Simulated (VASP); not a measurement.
# MoS2 in VASP: a series of runs

The runs below take MoS2 through single point, with PBEsol.

Program: VASP 6.6.1. These are calculated values, not measurements. Logs are shortened: lines on timing, memory, paths and dates and some standing lists are left out, and cuts for length are marked.

## (1) The cell of the first run

The cell holds a slab with vacuum, 3 atoms: a = 3.097 Å, b = 3.097 Å, c = 16.859 Å, α = 90.00°, β = 90.00°, γ = 120.00°.

## (2) Single point, PBEsol

Input file INCAR:

```
SYSTEM = MoS2
  ALGO = Normal
  EDIFF = 1E-6
  ENCUT = 500
  GGA = PS
  GGA_COMPAT = .False.
  ISIF = 2
  ISMEAR = -1
  LASPH = .True.
  LCHARG = .True.
  LELF = .True.
  LREAL = .False.
  LVHAR = .True.
  LWAVE = .False.
  NBANDS = 20
  NELM = 120
  PREC = Accurate
  SIGMA = 0.05
```

Input file KPOINTS:

```
k-points
0
Gamma
  10 10 2
  0 0 0
```

Input file POSCAR:

```
MoS2
1.0
    3.0968453689      0.0000000000      0.0000000000
   -1.5484226844      2.6819467563      0.0000000000
    0.0000000000      0.0000000000     16.8594382670
Mo S
1 2
Direct
    0.0000000000      0.0000000000      0.0000000000
    0.3333333333      0.6666666667      0.0894930000
    0.3333333333      0.6666666667      0.9105070000
```

Potentials or basis: VASP PAW PBE potentials, release 64 (Mo_sv, S).

Command:

```console
$ cat potpaw_PBE.64/Mo_sv/POTCAR potpaw_PBE.64/S/POTCAR > POTCAR
$ mpirun -np 1 vasp_std > vasp.out
```

OUTCAR:

```text
SYSTEM = MoS2
   EDIFF = 1E-6
   ENCUT = 500
   GGA = PS
   ISIF = 2
   ISMEAR = -1
   LASPH = .True.
   LREAL = .False.
   NELM = 120
   PREC = Accurate

 ion  position               nearest neighbor table
   1  0.000  0.000  0.000-   2 2.34   3 2.34   2 2.34   3 2.34   2 2.34   3 2.34
   2  0.333  0.667  0.089-   1 2.34   1 2.34   1 2.34
   3  0.333  0.667  0.911-   1 2.34   1 2.34   1 2.34

  LATTYP: Found a hexagonal cell.
 ALAT       =     3.0968453689
 C/A-ratio  =     5.4440684822

  Lattice vectors:

 A1 = (   3.0968453689,   0.0000000000,   0.0000000000)
 A2 = (  -1.5484226844,   2.6819467563,   0.0000000000)
 A3 = (   0.0000000000,   0.0000000000,  16.8594382670)

Analysis of symmetry for initial positions (statically):
=====================================================================
 Subroutine PRICEL returns:
 Original cell was already a primitive cell.

 Routine SETGRP: Setting up the symmetry group for a
 hexagonal supercell.

 Subroutine GETGRP returns: Found 12 space group operations
 (whereof 12 operations were pure point group operations)
 out of a pool of 24 trial point group operations.

The static configuration has the point symmetry D_3h.

Analysis of symmetry for dynamics (positions and initial velocities):
=====================================================================
 Subroutine PRICEL returns:
 Original cell was already a primitive cell.

 Routine SETGRP: Setting up the symmetry group for a
 hexagonal supercell.

 Subroutine GETGRP returns: Found 12 space group operations
 (whereof 12 operations were pure point group operations)
 out of a pool of 24 trial point group operations.

The dynamic configuration has the point symmetry D_3h.

 Subroutine INISYM returns: Found 12 space group operations
 (whereof 12 operations are pure point group operations),
 and found     1 'primitive' translations

----------------------------------------------------------------------------------------

                                     Primitive cell

  volume of cell :     140.0273

  direct lattice vectors                    reciprocal lattice vectors
     3.096845369  0.000000000  0.000000000     0.322909245  0.186431740  0.000000000
    -1.548422684  2.681946756  0.000000000     0.000000000  0.372863480  0.000000000
     0.000000000  0.000000000 16.859438267     0.000000000  0.000000000  0.059313957

  length of vectors
     3.096845369  3.096845365 16.859438267     0.372863479  0.372863480  0.059313957

  position of ions in fractional coordinates (direct lattice)
[... 81 lines left out ...]
   EDIFF  = 0.1E-05   stopping-criterion for ELM
   LREAL  =      F    real-space projection
   EDIFFG = 0.1E-04   stopping-criterion for IOM
   NSW    =      0    number of steps for IOM
   IBRION =     -1    ionic relax: 0-MD 1-quasi-New 2-CG
   NFREE  =      0    steps in history (QN), initial steepest desc. (CG)
   ISIF   =      2    stress and relaxation
   ISYM   =      2    0-nonsym 1-usesym 2-fastsym
   POTIM  = 0.5000    time-step for ionic-motion
   TEBEG  =    0.0;   TEEND  =   0.0 temperature during run
   PSTRESS=    0.0 pullay stress
   NELECT =      26.0000    total number of electrons
   NUPDOWN=      -1.0000    fix difference up-down
   EMIN   =  10.00;   EMAX   =-10.00  energy-range for DOS
   EFERMI =   0.00;   METHOD = LEGACY
   ISMEAR =    -1;   SIGMA  =   0.05  broadening in eV -4-tet -1-fermi 0-gaus
   EFERMI_NEDOS =   21; number of points for ismear=-14 and -15
   IALGO  =     38    algorithm
   IMIX   =      4    mixing-type and parameters
     AMIX     =   0.40;   BMIX     =  1.00
     AMIX_MAG =   1.60;   BMIX_MAG =  1.00
  volume/ion in A,a.u.               =      46.68       314.98
  Fermi-wavevector in a.u.,A,eV,Ry     =   0.933960  1.764929 11.868112  0.872282
  Thomas-Fermi vector in A             =   2.060716
   LORBIT       =      0    0 simple, 1 ext, 2 COOP (PROOUT), +10 PAW based schemes
   GGA     = PS    functional components
   LHFCALC =     F    Hartree Fock is set to
   AEXX    =    0.0000 exact exchange contribution
   IVDW    =     0    specifies the selected vdW correction
   LEPSILON=     F    determine dielectric tensor
   LRPA    =     F    only Hartree local field effects (RPA)
 non-spin polarized calculation
  energy-cutoff  :      500.00
  volume of cell :      140.03
 maximum number of plane-waves:      3602
 NGX is ok and might be reduce to    24

 number of electron      26.0000002 magnetization

 Free energy of the ion-electron system (eV)
  ---------------------------------------------------
  ext. energy  EPLUGINS =         0.00000000
  ---------------------------------------------------
  free energy    TOTEN  =       -23.31763969 eV

  energy without entropy =      -23.31763969  energy(sigma->0) =      -23.31763969

 E-fermi :  -0.1440     XC(G=0):  -4.6063

 val. band max:       -1.1130858848   @ k =   0.0000   0.0000   0.5000
 cond. band min:       0.8664107567   @ k =   0.3000   0.3000   0.5000
 fundamental gap:      1.9794966415
 Fermi energy:        -0.1439926358

 k-point     1 :       0.0000    0.0000    0.0000
  band No.  band energies     occupation
      1     -61.7381      2.00000
      2     -36.0098      2.00000
      3     -35.6949      2.00000
      4     -35.6949      2.00000
      5     -15.6674      2.00000
      6     -14.0836      2.00000
[... 541 lines left out ...]
     19       7.4733      0.00000
     20       7.7606      0.00000

 [... further k-points ...]

------------------------ aborting loop because EDIFF is reached ----------------------------------------

  FORCE on cell =-STRESS in cart. coord.  units (eV):
  Direction    XX          YY          ZZ          XY          YZ          ZX
  --------------------------------------------------------------------------------------
  -------------------------------------------------------------------------------------
  Total        2.9189226      2.9189226      4.1846172      0.0000000      0.0000000      0.0000000
  in kB       33.3979950     33.3979949     47.8799343      0.0000000      0.0000000      0.0000000
  external PRESSURE =      38.2253081 kB  Pullay stress =       0.0000000 kB

 VOLUME and BASIS-vectors are now :
 -----------------------------------------------------------------------------
  energy-cutoff  :      500.00
  volume of cell :      140.03
      direct lattice vectors                 reciprocal lattice vectors
     3.096845369  0.000000000  0.000000000     0.322909245  0.186431740  0.000000000
    -1.548422684  2.681946756  0.000000000     0.000000000  0.372863480  0.000000000
     0.000000000  0.000000000 16.859438267     0.000000000  0.000000000  0.059313957

 POSITION                                       TOTAL-FORCE (eV/Angst)
 -----------------------------------------------------------------------------------
      0.00000      0.00000      0.00000        -0.000000      0.000000      0.000000
     -0.00000      1.78796      1.50880         0.000000      0.000000      1.394269
     -0.00000      1.78796     15.35064        -0.000000     -0.000000     -1.394269
 -----------------------------------------------------------------------------------
    total drift:                                0.000000     -0.000000     -0.000000

  FREE ENERGIE OF THE ION-ELECTRON SYSTEM (eV)
  ---------------------------------------------------
  free  energy   TOTEN  =       -23.3176396871 eV

  energy  without entropy=      -23.3176396867  energy(sigma->0) =      -23.31763969
```

OSZICAR:

```text
N       E                     dE             d eps       ncg     rms          rms(c)
DAV:   1     0.162064551392E+03    0.16206E+03   -0.12231E+04  1376   0.105E+03
DAV:   2    -0.148448306509E+02   -0.17691E+03   -0.17275E+03  1516   0.259E+02
DAV:   3    -0.245293973000E+02   -0.96846E+01   -0.96062E+01  1452   0.543E+01
[... 14 lines left out ...]
DAV:  18    -0.233176154031E+02   -0.46791E-04   -0.26070E-06  1080   0.482E-03    0.219E-03
DAV:  19    -0.233176342956E+02   -0.18892E-04   -0.13162E-06  1096   0.267E-03    0.141E-03
DAV:  20    -0.233176382565E+02   -0.39609E-05   -0.22467E-07  1068   0.141E-03    0.414E-04
DAV:  21    -0.233176395958E+02   -0.13393E-05   -0.65696E-08   932   0.662E-04    0.266E-04
DAV:  22    -0.233176396871E+02   -0.91349E-07   -0.25886E-09   856   0.208E-04
   1 F= -.23317640E+02 E0= -.23317640E+02  d E =-.425546E-09
```

Wall time 2.1 min (1 thread of Intel Xeon 8481C, shared host); peak memory 0.28 GiB.

What came out:

```
Free energy            : -23.3176 eV
Largest force          : 1.394 eV/Å
Band gap on the k mesh : 1.98 eV (least direct gap 2.17 eV)
```

Forces in eV/Å, atoms in the order of the input:
```
Mo   0.000  0.000  0.000
S    0.000  0.000  1.394
S    0.000  0.000 -1.394
```

Levels at points of the mesh, in eV from the valence-band top:
| k point | band 9 | band 10 | band 11 | band 12 | band 13 | band 14 | band 15 | band 16 | band 17 | band 18 |
| --- | --- | --- | --- | --- | --- | --- | --- | --- | --- | --- |
| (0.00, 0.00, 0.00) | -2.93 | -1.83 | -1.65 | -1.65 | 0.00 | 3.04 | 3.04 | 3.46 | 3.46 | 5.50 |
| (0.50, 0.00, 0.00) | -4.42 | -3.48 | -1.89 | -0.95 | -0.68 | 2.52 | 3.10 | 4.18 | 4.87 | 6.34 |
| (0.00, 0.00, 0.50) | -2.93 | -1.83 | -1.65 | -1.65 | 0.00 | 3.04 | 3.04 | 3.46 | 3.46 | 5.56 |
| (0.50, 0.00, 0.50) | -4.42 | -3.48 | -1.89 | -0.95 | -0.68 | 2.52 | 3.10 | 4.18 | 4.87 | 6.34 |

Caveat: there is no dipole correction, which matters where the two faces differ; the PAW data sets were made with another functional, which shifts forces and pressure a little.

(Continued in part 2 of 2.)
